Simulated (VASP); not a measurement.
## Cu2O: single point with r2SCAN

Crystal: Cu2O.

```xyz
6
Lattice="4.1187 0.0000 0.0000 0.0000 4.1187 0.0000 0.0000 0.0000 4.4684" Properties=species:S:1:pos:R:3 pbc="T T T"
Cu    1.0297    1.0297    3.3513
Cu    3.0890    1.0297    1.1171
Cu    1.0297    3.0890    1.1171
Cu    3.0890    3.0890    3.3513
O     2.0593    2.0593    2.2342
O     0.0000    0.0000    0.0000
```

This cell differs from its parent crystal: epitaxial xy strain -3.0%.

```yaml
Program: VASP 6.6.1
Task: single point
Functional: r2SCAN
Potentials_or_basis: VASP PAW PBE potentials, release 64 (Cu, O)
Cutoff: 660 eV
k_mesh: 6 × 6 × 6
Occupations: gaussian, width 0.01 eV
Spin: no spin polarisation
```

The pressure is 1.9 GPa. The band gap on the k mesh is 0.72 eV.

Stress tensor (GPa, compression positive):
```
2.33 0.00 0.00
0.00 2.33 0.00
0.00 0.00 0.99
```

Levels at points of the mesh, in eV from the valence-band top:
```tsv
k point	band 25	band 26	band 27	band 28	band 29	band 30	band 31	band 32
(0.00, 0.00, 0.00)	-1.73	-0.24	0.00	0.00	0.72	1.04	1.78	7.74
(0.50, 0.00, 0.00)	-1.38	-1.38	-0.51	-0.51	2.52	2.52	4.48	4.48
(0.50, 0.50, 0.00)	-1.40	-1.40	-0.68	-0.68	2.08	2.08	4.19	4.19
(0.00, 0.00, 0.50)	-1.39	-1.39	-0.39	-0.39	2.44	2.44	4.52	4.52
(0.50, 0.00, 0.50)	-1.40	-1.40	-0.78	-0.78	2.17	2.17	4.09	4.09
(0.50, 0.50, 0.50)	-1.03	-0.70	-0.70	-0.61	2.31	2.83	2.83	5.15
```

It took 14 min on 1 thread of Intel Xeon 8259CL, on a shared host, peak memory 0.31 GiB.

Caveat: the cell differs from its parent crystal (epitaxial xy strain -3.0%); the PAW data sets were made with another functional, which shifts forces and pressure a little. A k mesh can miss the band edges.
